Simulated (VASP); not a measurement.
# Ag (Im-3m) in VASP: settings compared

Aim: see how the results for Ag move with the level of theory and the settings. Levels: PBEsol, LDA. Tasks: electric field gradients.

Everything below comes from runs of VASP 6.6.1. Logs are shortened: lines on timing, memory, paths and dates and some standing lists are left out, and cuts for length are marked.

## 1. The cell of the first run

Symmetry: Im-3m, No. 229, cubic system. Conventional cell: a = 3.303 Å, b = 3.303 Å, c = 3.303 Å, α = 90.00°, β = 90.00°, γ = 90.00°. Ag (site symmetry m-3m) has 14 Ag at 2.86 to 3.30 Å within 3.8 Å.

This isn't the form of Ag at room conditions, which is fcc.

## 2. Electric field gradients, PBEsol

INCAR reads:

```
ALGO = Normal
EDIFF = 1E-8
ENCUT = 400
GGA = PS
GGA_COMPAT = False
ISIF = 2
ISMEAR = -1
LASPH = True
LCHARG = False
LEFG = True
LREAL = False
LWAVE = False
NBANDS = 12
NELM = 120
PREC = Accurate
SIGMA = 0.08
```

KPOINTS reads:

```
k-points
0
Gamma
  16 16 16
```

POSCAR reads:

```
Ag
1.0
   -1.6515218326      1.6515218326      1.6515218326
    1.6515218326     -1.6515218326      1.6515218326
    1.6515218326      1.6515218326     -1.6515218326
Ag
1
Direct
    0.0000000000      0.0000000000      0.0000000000
```

Potentials or basis: VASP PAW PBE potentials, release 64 (Ag).

Started as:

```
> cat potpaw_PBE.64/Ag/POTCAR > POTCAR
> mpirun -np 1 vasp_std > vasp.out
```

OUTCAR:

```text
EDIFF = 1E-8
   ENCUT = 400
   GGA = PS
   ISIF = 2
   ISMEAR = -1
   LASPH = True
   LREAL = False
   NELM = 120
   PREC = Accurate

 ion  position               nearest neighbor table
   1  0.000  0.000  0.000-

  LATTYP: Found a body centered cubic cell.
 ALAT       =     3.3030436652

  Lattice vectors:

 A1 = (  -1.6515218326,   1.6515218326,   1.6515218326)
 A2 = (   1.6515218326,  -1.6515218326,   1.6515218326)
 A3 = (   1.6515218326,   1.6515218326,  -1.6515218326)

Analysis of symmetry for initial positions (statically):
=====================================================================
 Subroutine PRICEL returns:
 Original cell was already a primitive cell.

 Routine SETGRP: Setting up the symmetry group for a
 body centered cubic supercell.

 Subroutine GETGRP returns: Found 48 space group operations
 (whereof 48 operations were pure point group operations)
 out of a pool of 48 trial point group operations.

The static configuration has the point symmetry O_h .

Analysis of symmetry for dynamics (positions and initial velocities):
=====================================================================
 Subroutine PRICEL returns:
 Original cell was already a primitive cell.

 Routine SETGRP: Setting up the symmetry group for a
 body centered cubic supercell.

 Subroutine GETGRP returns: Found 48 space group operations
 (whereof 48 operations were pure point group operations)
 out of a pool of 48 trial point group operations.

The dynamic configuration has the point symmetry O_h .

 Subroutine INISYM returns: Found 48 space group operations
 (whereof 48 operations are pure point group operations),
 and found     1 'primitive' translations

----------------------------------------------------------------------------------------

                                     Primitive cell

  volume of cell :      18.0183

  direct lattice vectors                    reciprocal lattice vectors
    -1.651521833  1.651521833  1.651521833     0.000000000  0.302751069  0.302751069
     1.651521833 -1.651521833  1.651521833     0.302751069  0.000000000  0.302751069
     1.651521833  1.651521833 -1.651521833     0.302751069  0.302751069  0.000000000

  length of vectors
     2.860519724  2.860519724  2.860519724     0.428154668  0.428154668  0.428154668

  position of ions in fractional coordinates (direct lattice)
     0.000000000  0.000000000  0.000000000

  ion indices of the primitive-cell ions
   primitive index   ion index
                 1           1

----------------------------------------------------------------------------------------

 KPOINTS: k-points

Automatic generation of k-mesh.
 Grid dimensions read from file:
 generate k-points for:   16   16   16

 Generating k-lattice:

  Cartesian coordinates                     Fractional coordinates (reciprocal lattice)
     0.000000000  0.018921942  0.018921942     0.062500000  0.000000000  0.000000000
     0.018921942  0.000000000  0.018921942     0.000000000  0.062500000  0.000000000
     0.018921942  0.018921942  0.000000000     0.000000000  0.000000000  0.062500000

  Length of vectors
     0.026759667  0.026759667  0.026759667

  Shift w.r.t. Gamma in fractional coordinates (k-lattice)
     0.000000000  0.000000000  0.000000000

 Subroutine IBZKPT returns following result:
 ===========================================

 Found    145 irreducible k-points:

 Following reciprocal coordinates:
            Coordinates               Weight
  0.000000  0.000000  0.000000      1.000000
  0.062500  0.000000  0.000000     12.000000
  0.125000  0.000000  0.000000     12.000000
  0.187500  0.000000  0.000000     12.000000
  0.250000  0.000000  0.000000     12.000000
  0.312500  0.000000  0.000000     12.000000
[... 16 lines left out ...]
  0.187500  0.187500  0.000000     24.000000
  0.250000  0.187500 -0.000000     48.000000
 [... further k-points ...]
   k-points           NKPTS =    145   k-points in BZ     NKDIM =    145   number of bands    NBANDS=     12
   number of dos      NEDOS =    301   number of ions     NIONS =      1
   total plane-waves  NPLWV =   8000
   dimension x,y,z NGX =    20 NGY =   20 NGZ =   20
   dimension x,y,z NGXF=    40 NGYF=   40 NGZF=   40
   ions per type =               1
   NGX,Y,Z   is equivalent  to a cutoff of  11.62, 11.62, 11.62 a.u.
   NGXF,Y,Z  is equivalent  to a cutoff of  23.25, 23.25, 23.25 a.u.
 SYSTEM =  unknown system
   PREC   = accura    normal or accurate (medium, high low for compatibility)
   ISTART =      0    job   : 0-new  1-cont  2-samecut
   ICHARG =      2    charge: 1-file 2-atom 10-const
   ISPIN  =      1    spin polarized calculation?
   LNONCOLLINEAR =      F non collinear calculations
   LSORBIT =      F    spin-orbit coupling
   LASPH  =      T    aspherical Exc in radial PAW
   ENCUT  =  400.0 eV  29.40 Ry    5.42 a.u.   4.66  4.66  4.66*2*pi/ulx,y,z
   NELM   =    120;   NELMIN=  2; NELMDL= -5     # of ELM steps
   EDIFF  = 0.1E-07   stopping-criterion for ELM
   LREAL  =      F    real-space projection
   EDIFFG = 0.1E-06   stopping-criterion for IOM
   NSW    =      0    number of steps for IOM
   IBRION =     -1    ionic relax: 0-MD 1-quasi-New 2-CG
   NFREE  =      0    steps in history (QN), initial steepest desc. (CG)
   ISIF   =      2    stress and relaxation
   ISYM   =      2    0-nonsym 1-usesym 2-fastsym
   POTIM  = 0.5000    time-step for ionic-motion
   TEBEG  =    0.0;   TEEND  =   0.0 temperature during run
   PSTRESS=    0.0 pullay stress
   NELECT =      11.0000    total number of electrons
   NUPDOWN=      -1.0000    fix difference up-down
   EMIN   =  10.00;   EMAX   =-10.00  energy-range for DOS
   EFERMI =   0.00;   METHOD = LEGACY
   ISMEAR =    -1;   SIGMA  =   0.08  broadening in eV -4-tet -1-fermi 0-gaus
   EFERMI_NEDOS =   21; number of points for ismear=-14 and -15
   IALGO  =     38    algorithm
   IMIX   =      4    mixing-type and parameters
     AMIX     =   0.40;   BMIX     =  1.00
     AMIX_MAG =   1.60;   BMIX_MAG =  1.00
  volume/ion in A,a.u.               =      18.02       121.59
  Fermi-wavevector in a.u.,A,eV,Ry     =   1.388784  2.624421 26.241847  1.928721
  Thomas-Fermi vector in A             =   2.512877
   LORBIT       =      0    0 simple, 1 ext, 2 COOP (PROOUT), +10 PAW based schemes
   GGA     = PS    functional components
   LHFCALC =     F    Hartree Fock is set to
   AEXX    =    0.0000 exact exchange contribution
   IVDW    =     0    specifies the selected vdW correction
   LEPSILON=     F    determine dielectric tensor
   LRPA    =     F    only Hartree local field effects (RPA)
 non-spin polarized calculation
  energy-cutoff  :      400.00
  volume of cell :       18.02
 maximum number of plane-waves:       370
   NGX =  9   NGY =  9   NGZ =  9

 number of electron      11.0000011 magnetization

 Free energy of the ion-electron system (eV)
  ---------------------------------------------------
  ext. energy  EPLUGINS =         0.00000000
  ---------------------------------------------------
  free energy    TOTEN  =        -3.24145480 eV

  energy without entropy =       -3.23222474  energy(sigma->0) =       -3.23683977

 E-fermi :   7.5043     XC(G=0): -12.0848

 val. band max:        7.4978441723   @ k =   0.5000   0.0000   0.0000
 cond. band min:       7.5494876157   @ k =   0.4375   0.0625   0.0000
 fundamental gap:      0.0516434434
 Fermi energy:         7.5042850532

 k-point     1 :       0.0000    0.0000    0.0000
  band No.  band energies     occupation
      1       0.0653      2.00000
      2       2.8056      2.00000
      3       2.8056      2.00000
      4       2.8056      2.00000
      5       4.0379      2.00000
      6       4.0379      2.00000
      7      25.2310      0.00000
      8      25.2310      0.00000
      9      25.2310      0.00000
     10      30.6931      0.00000
     11      30.6931      0.00000
     12      30.6931      0.00000

 k-point     2 :       0.0625    0.0000    0.0000
  band No.  band energies     occupation
      1       0.1891      2.00000
      2       2.7763      2.00000
      3       2.8105      2.00000
      4       2.8740      2.00000
      5       4.0060      2.00000
      6       4.0400      2.00000
      7      24.8786      0.00000
      8      25.1824      0.00000
      9      25.3050      0.00000
     10      29.3197      0.00000
     11      29.3659      0.00000
     12      29.8953      0.00000
[... 316 lines left out ...]
 k-point    24 :       0.2500    0.1875   -0.0000
  band No.  band energies     occupation
      1       1.9519      2.00000
      2       2.4110      2.00000
      3       3.1613      2.00000
      4       3.8350      2.00000
      5       4.2349      2.00000
      6       6.3463      2.00000
      7      15.9151      0.00000
      8      17.6489      0.00000
      9      22.0185      0.00000
     10      26.9110      0.00000
     11      29.8819      0.00000
     12      32.3938      0.00000

 [... further k-points ...]

------------------------ aborting loop because EDIFF is reached ----------------------------------------

  FORCE on cell =-STRESS in cart. coord.  units (eV):
  Direction    XX          YY          ZZ          XY          YZ          ZX
  --------------------------------------------------------------------------------------
  -------------------------------------------------------------------------------------
  Total       -0.7939797     -0.7939797     -0.7939797     -0.0000000     -0.0000000      0.0000000
  in kB      -70.6003773    -70.6003773    -70.6003773     -0.0000000     -0.0000000      0.0000000
  external PRESSURE =     -70.6003773 kB  Pullay stress =       0.0000000 kB

 VOLUME and BASIS-vectors are now :
 -----------------------------------------------------------------------------
  energy-cutoff  :      400.00
  volume of cell :       18.02
      direct lattice vectors                 reciprocal lattice vectors
    -1.651521833  1.651521833  1.651521833     0.000000000  0.302751069  0.302751069
     1.651521833 -1.651521833  1.651521833     0.302751069  0.000000000  0.302751069
     1.651521833  1.651521833 -1.651521833     0.302751069  0.302751069  0.000000000

 POSITION                                       TOTAL-FORCE (eV/Angst)
 -----------------------------------------------------------------------------------
      0.00000      0.00000      0.00000        -0.000000      0.000000      0.000000
 -----------------------------------------------------------------------------------
    total drift:                                0.000000      0.000000      0.000000

  FREE ENERGIE OF THE ION-ELECTRON SYSTEM (eV)
  ---------------------------------------------------
  free  energy   TOTEN  =        -3.2414548002 eV

  energy  without entropy=       -3.2322247374  energy(sigma->0) =       -3.23683977

 Electric field gradients (V/A^2)
---------------------------------------------------------------------
 ion       V_xx      V_yy      V_zz      V_xy      V_xz      V_yz
---------------------------------------------------------------------
   1      -0.000     0.000    -0.000    -0.000    -0.000    -0.000
---------------------------------------------------------------------

 Electric field gradients after diagonalization (V/A^2)
 (convention: |V_zz| > |V_xx| > |V_yy|)
----------------------------------------------------------------------
 ion       V_xx      V_yy      V_zz     asymmetry (V_yy - V_xx)/ V_zz
----------------------------------------------------------------------
   1       0.000     0.000    -0.000       0.000
----------------------------------------------------------------------

           NMR quadrupolar parameters

 Cq : quadrupolar parameter    Cq=e*Q*V_zz/h
 eta: asymmetry parameters     (V_yy - V_xx)/ V_zz
 Q  : nuclear electric quadrupole moment in mb (millibarn)
----------------------------------------------------------------------
 ion       Cq(MHz)       eta       Q (mb)
----------------------------------------------------------------------
   1      -0.000       0.000       1.000
----------------------------------------------------------------------
```

It took 28 s on 1 thread of Intel Xeon (Emerald Rapids), shared host; peak memory 0.14 GiB.

What came out:

| Quantity | Value |
| --- | --- |
| Free energy | -3.2415 eV |
| Pressure | -7.1 GPa |
| Band gap on the k mesh | zero (an odd number of electrons rules out a gap without spin polarisation) |
| Largest electric field gradient by atom | under 0.05 V/Å² on every atom |

Levels at points of the mesh, in eV from the Fermi level:
```tsv
k point	band 1	band 2	band 3	band 4	band 5	band 6	band 7	band 8	band 9	band 10
(0.00, 0.00, 0.00)	-7.44	-4.70	-4.70	-4.70	-3.47	-3.47	17.73	17.73	17.73	23.19
(0.50, 0.00, 0.00)	-6.07	-5.42	-3.52	-3.36	-2.55	-0.01	3.81	13.09	13.93	19.29
(0.50, 0.50, 0.50)	-6.01	-6.01	-2.77	-2.77	-2.77	6.68	6.68	6.68	12.01	13.03
```

Caveat: the cell stands under tension; the PAW data sets were made with another functional, which shifts forces and pressure a little.

## 3. Electric field gradients, LDA

INCAR reads:

```
PREC = Accurate
ENCUT = 400
EDIFF = 1E-8
ISMEAR = -1
SIGMA = 0.08
LREAL = False
LASPH = True
NELM = 120
ALGO = Normal
ISIF = 2
LWAVE = False
LCHARG = False
LEFG = True
NBANDS = 12
GGA_COMPAT = False
```

KPOINTS reads:

```
Automatic mesh
0
Gamma
  16 16 16
```

POSCAR is that of step 2.

Potentials or basis: VASP PAW LDA potentials, release 64 (Ag).

Started as:

```
> cat potpaw_LDA.64/Ag/POTCAR > POTCAR
> mpirun -np 1 vasp_std > vasp.out
```

OUTCAR:

```text
PREC = Accurate
   ENCUT = 400
   EDIFF = 1E-8
   ISMEAR = -1
   LREAL = False
   LASPH = True
   NELM = 120
   ISIF = 2

 ion  position               nearest neighbor table
   1  0.000  0.000  0.000-

  LATTYP: Found a body centered cubic cell.
 ALAT       =     3.3030436652

  Lattice vectors:

 A1 = (  -1.6515218326,   1.6515218326,   1.6515218326)
 A2 = (   1.6515218326,  -1.6515218326,   1.6515218326)
 A3 = (   1.6515218326,   1.6515218326,  -1.6515218326)

Analysis of symmetry for initial positions (statically):
=====================================================================
 Subroutine PRICEL returns:
 Original cell was already a primitive cell.

 Routine SETGRP: Setting up the symmetry group for a
 body centered cubic supercell.
[... 540 lines left out ...]
  in kB     -110.9514440   -110.9514440   -110.9514440      0.0000000      0.0000000      0.0000000
  external PRESSURE =    -110.9514440 kB  Pullay stress =       0.0000000 kB

 VOLUME and BASIS-vectors are now :
 -----------------------------------------------------------------------------
  energy-cutoff  :      400.00
  volume of cell :       18.02
      direct lattice vectors                 reciprocal lattice vectors
    -1.651521833  1.651521833  1.651521833     0.000000000  0.302751069  0.302751069
     1.651521833 -1.651521833  1.651521833     0.302751069  0.000000000  0.302751069
     1.651521833  1.651521833 -1.651521833     0.302751069  0.302751069  0.000000000

 POSITION                                       TOTAL-FORCE (eV/Angst)
 -----------------------------------------------------------------------------------
      0.00000      0.00000      0.00000        -0.000000     -0.000000     -0.000000
 -----------------------------------------------------------------------------------
    total drift:                                0.000000     -0.000000      0.000000

  FREE ENERGIE OF THE ION-ELECTRON SYSTEM (eV)
  ---------------------------------------------------
  free  energy   TOTEN  =        -3.6693399470 eV

  energy  without entropy=       -3.6601276331  energy(sigma->0) =       -3.66473379

 Electric field gradients (V/A^2)
---------------------------------------------------------------------
 ion       V_xx      V_yy      V_zz      V_xy      V_xz      V_yz
---------------------------------------------------------------------
   1       0.000    -0.000     0.000    -0.000    -0.000    -0.000
---------------------------------------------------------------------

 Electric field gradients after diagonalization (V/A^2)
 (convention: |V_zz| > |V_xx| > |V_yy|)
----------------------------------------------------------------------
 ion       V_xx      V_yy      V_zz     asymmetry (V_yy - V_xx)/ V_zz
----------------------------------------------------------------------
   1       0.000     0.000    -0.000       0.000
----------------------------------------------------------------------

           NMR quadrupolar parameters

 Cq : quadrupolar parameter    Cq=e*Q*V_zz/h
 eta: asymmetry parameters     (V_yy - V_xx)/ V_zz
 Q  : nuclear electric quadrupole moment in mb (millibarn)
----------------------------------------------------------------------
 ion       Cq(MHz)       eta       Q (mb)
----------------------------------------------------------------------
   1      -0.000       0.000       1.000
----------------------------------------------------------------------
```

Run time: 10 s. Hardware: 1 thread of Intel Xeon 8481C, shared host; peak memory 0.13 GiB.

What came out:

```yaml
Free_energy: -3.6693 eV
Pressure: -11.1 GPa
Band_gap_on_the_k_mesh: zero (an odd number of electrons rules out a gap without spin polarisation)
Largest_electric_field_gradient_by_atom: under 0.05 V/Å² on every atom
```

Levels at points of the mesh, in eV from the Fermi level:
```csv
k point,band 1,band 2,band 3,band 4,band 5,band 6,band 7,band 8,band 9,band 10
"(0.00, 0.00, 0.00)",-7.45,-4.71,-4.71,-4.71,-3.47,-3.47,17.75,17.75,17.75,23.03
"(0.50, 0.00, 0.00)",-6.08,-5.43,-3.53,-3.36,-2.54,0.00,3.79,13.09,13.83,19.35
"(0.50, 0.50, 0.50)",-6.01,-6.01,-2.77,-2.77,-2.77,6.63,6.63,6.63,11.91,13.13
```

Caveat: the cell stands under tension.

The gap in the log of VASP goes by the Fermi energy; the results here count the filled bands.